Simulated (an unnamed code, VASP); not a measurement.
Two plane-wave programs on B4Ir

The input INCAR:

```
SYSTEM = B4Ir
PREC = Accurate ; ENCUT = 500
EDIFF = 1E-6 ; ISMEAR = -1
SIGMA = 0.1 ; LREAL = .False.
LASPH = .True. ; NELM = 120
ALGO = Normal ; ISIF = 2
LWAVE = .False. ; LCHARG = .True.
GGA = PE ; LELF = .True.
LVHAR = .True. ; NBANDS = 32
GGA_COMPAT = .False.
```

File KPOINTS:

```
regular mesh
0
Gamma
  5 5 5
  0 0 0
```

The input POSCAR:

```
B4Ir
1.0
   -3.0399620000      3.0399620000      2.7941840000
    3.0399620000     -3.0399620000      2.7941840000
    3.0399620000      3.0399620000     -2.7941840000
B Ir
8 2
Direct
    0.2351000000      0.9308000000      0.3043000000
    0.6808000000      0.8765000000      0.1957000000
    0.6265000000      0.9308000000      0.6957000000
    0.6808000000      0.4851000000      0.8043000000
    0.5149000000      0.3192000000      0.1957000000
    0.0692000000      0.7649000000      0.6957000000
    0.1235000000      0.3192000000      0.8043000000
    0.0692000000      0.3735000000      0.3043000000
    0.0000000000      0.0000000000      0.0000000000
    0.7500000000      0.2500000000      0.5000000000
```

Input for the unnamed code:

```yaml
crystal:
  lattice:
    - [-3.039962, 3.039962, 2.794184]
    - [3.039962, -3.039962, 2.794184]
    - [3.039962, 3.039962, -2.794184]
  atoms:
    - { symbol: B, position: [0.2351, 0.9308, 0.3043] }
    - { symbol: B, position: [0.6808, 0.8765, 0.1957] }
    - { symbol: B, position: [0.6265, 0.9308, 0.6957] }
    - { symbol: B, position: [0.6808, 0.4851, 0.8043] }
    - { symbol: B, position: [0.5149, 0.3192, 0.1957] }
    - { symbol: B, position: [0.0692, 0.7649, 0.6957] }
    - { symbol: B, position: [0.1235, 0.3192, 0.8043] }
    - { symbol: B, position: [0.0692, 0.3735, 0.3043] }
    - { symbol: Ir, position: [0.0, 0.0, 0.0] }
    - { symbol: Ir, position: [0.75, 0.25, 0.5] }
  symmetry: { tolerance: 0.0003 }
kpoints:
  mp_grid: { grid: [5, 5, 5], shift: [0, 0, 0] }
magnetization:
  spin_polarized: false
scf:
  occupations: { method: fermi_dirac }
hamiltonian:
  pseudopotentials: { kind: paw }
  xc: pbe
basis:
  ecutwfc: 420
output:
  forces: true
  stress: true
  eigenvalues: true
  write_density: true
  write_potential: true
  elf: true
  volumetric_format: npy
```

Alike in both runs: task single point; functional PBE; k mesh 5 × 5 × 5; no spin polarisation.

|  | VASP | unnamed code |
| --- | --- | --- |
| version | VASP 6.6.1 | unnamed code |
| potentials or method | VASP PAW PBE potentials, release 64 (B, Ir) | PAW plane waves |
| plane-wave cutoff (eV) | 500 | 420 |
| occupations | fermi-dirac, width 0.1 eV | fermi-dirac |
| valence electrons in the cell | 42 | 58 |

```csv
,VASP,unnamed code,unnamed code less VASP
gap on the k mesh at the Fermi level (eV),none,none,-
pressure (GPa),34.6,33.0,-1.63
"traceless stress, the component that is largest in VASP (GPa)",-38.54,-37.82,+0.724
rms of the force components (eV/Å),3.336,3.266,-0.0699
```

Atom by atom the forces differ by 0.070 eV/Å (rms over components). A gap of «none» marks a metal or a gap that the smearing closes. Both programs put the cell under a high pressure, so it lies far from rest at this level. VASP's potentials hold 42 valence electrons a cell and the unnamed code's 58, so a difference there can come from the potentials and not from the codes.

Spin-orbit coupling is off throughout.

How long it took:

- unnamed code: 4.8 s of wall time on 1 thread of an Arm Neoverse V2, started by `dft run input.yaml --threads 1 --pin off --max-ram 2560MiB --backend cpu --events-out ev --progress --plain --runs-dir out`.

Each time is that of a single run on a host shared with other jobs, which can slow it. A run may also have computed things that aren't shown. The unnamed code was a development build.
